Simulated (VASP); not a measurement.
Crystal: TePb.

```
CELL_PARAMETERS angstrom
0.00000 3.22608 3.22608
3.22608 0.00000 3.22608
3.22608 3.22608 0.00000
ATOMIC_POSITIONS crystal
Pb 0.00000 0.00000 0.00000
Te 0.50000 0.50000 0.50000
```

Base run:

```yaml
Program: VASP 6.6.1
Functional: PBEsol
Potentials_or_basis: VASP PAW PBE potentials, release 64 (Pb_d, Te)
Cutoff: 500 eV
k_mesh: 10 × 10 × 10
Occupations: gaussian, width 0.01 eV
Spin: non-collinear spin, zero start, spin-orbit coupling
Starting_moments: "[[0.0, 0.0, 0.0], [0.0, 0.0, 0.0]] μB"
```

Its results: pressure -0.3 GPa; net moment 0.00 μB per cell.

Problem. The run is repeated on the same cell with these changes: functional from PBEsol to LDA; potentials or basis from VASP PAW PBE potentials, release 64 (Pb_d, Te) to VASP PAW LDA potentials, release 64 (Pb_d, Te). What comes out?

Solution. Pressure -1.6 GPa; net moment 0.00 μB per cell.

Caveats: the PAW data sets were made with another functional, which shifts forces and pressure a little (at least some runs).

Wall times with 2 atoms in the input: PBEsol single point with spin-orbit coupling, 2.3 min; LDA single point with spin-orbit coupling, 2.4 min. They ran on one MPI rank of virtual AMD Turin. Launch command: `mpirun -np 1 vasp_ncl > vasp.out`. This isn't a like-for-like benchmark. The hosts were shared, so the times are rough.
